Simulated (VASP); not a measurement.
**CuF3: single point with PBE+D3(BJ)+U**

CuF3:

```xyz
4
Lattice="3.7193 0.0000 0.0000 0.0000 3.7193 0.0000 0.0000 0.0000 3.7193" Properties=species:S:1:pos:R:3 pbc="T T T"
Cu    0.0000    0.0000    0.0000
F     1.8597    0.0000    0.0000
F     0.0000    1.8597    0.0000
F     0.0000    0.0000    1.8597
```

- Program: VASP 6.6.1
- Task: single point
- Functional: PBE
- Dispersion: D3(BJ)
- Potentials or basis: VASP PAW PBE potentials, release 64 (Cu, F)
- Cutoff: 600 eV
- k mesh: 5 × 5 × 5
- Occupations: fermi-dirac, width 0.0706 eV
- Spin: collinear spin
- Starting moments: [0.74, 0.1, 0.1, 0.1] μB
- Hubbard terms: Cu d U = 5.13 eV
- Dipole correction: no
- Further INCAR settings: ALGO = Normal; EDIFF = 1e-06; NBANDS = 28

```yaml
Pressure: 3.6 GPa
Net_moment: 1.12 μB per cell
Site_moments: Cu +0.81; F +0.10 μB
Valence_electrons_inside_the_program's_atomic_spheres: Cu 9.82; F 6.06
Dispersion_energy_per_atom: -0.096 eV
```

Levels at points of the mesh, in eV from the Fermi level:
Spin up:
```
           k point  band 14  band 15  band 16  band 17  band 18  band 19  band 20  band 21
(0.00, 0.00, 0.00)    -1.03    -1.00    -1.00    -1.00     7.63    12.43    17.71    17.71
```
Spin down:
```
           k point  band 14  band 15  band 16  band 17  band 18  band 19
(0.00, 0.00, 0.00)    -0.85    -0.85    -0.80    -0.80     7.73    12.57
```

Eigenvalues of the final occupation matrices:
```csv
site,spin,trace,eigenvalues
site 1 d,1,4.89,0.96 0.96 0.99 0.99 0.99
site 1 d,2,4.10,0.57 0.57 0.99 0.99 0.99
```

Wall time 37 s on 1 thread of Intel(R) Xeon(R) Processor (Emerald Rapids), on a shared host, peak memory 0.21 GiB.

Caveat: the cell stands under pressure; a cell with one magnetic atom can't hold antiferromagnetic order, which such compounds often take.
